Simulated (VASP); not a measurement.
CaO, 4 atoms in the cell. It takes space group P6_3/mmc (No. 194, hexagonal). The conventional cell has a = 3.932 Å, b = 3.932 Å, c = 4.713 Å, α = 90.00°, β = 90.00°, γ = 120.00°. Within 3.0 Å of Ca (site symmetry -6m2) lie 5 O at 2.27 to 2.36 Å. O (site symmetry -6m2) has 5 Ca at 2.27 to 2.36 Å within 3.0 Å.  This cell differs from its parent crystal: strain -0.015 along x and y, -0.015 along z.

| Quantity | Value |
| --- | --- |
| Program | VASP 6.6.1 |
| Task | single point |
| Functional | PBE |
| Potentials or basis | VASP PAW PBE potentials, release 64 (Ca_sv, O) |
| Cutoff | 520 eV |
| k mesh | 9 × 9 × 6 |
| Occupations | gaussian, width 0.05 eV |
| Spin | no spin polarisation |
| Dipole correction | no |
| Further INCAR settings | ALGO = Normal; EDIFF = 1e-07; NBANDS = 24 |

Potentials or basis: VASP PAW PBE potentials, release 64 (Ca_sv, O).

Launch:

```sh
$ cat potpaw_PBE.64/Ca_sv/POTCAR potpaw_PBE.64/O/POTCAR > POTCAR
$ mpirun -np 1 vasp_std > vasp.out
```

Hardware: 1 thread of Intel(R) Xeon(R) 6975P-C (Granite Rapids), with other jobs on the host.

Estimate the wall time of this run.

Run time: 44 s on 1 thread of Intel(R) Xeon(R) 6975P-C (Granite Rapids), on a shared host, peak memory 0.21 GiB. Counts: scf iterations 16, k points 48.
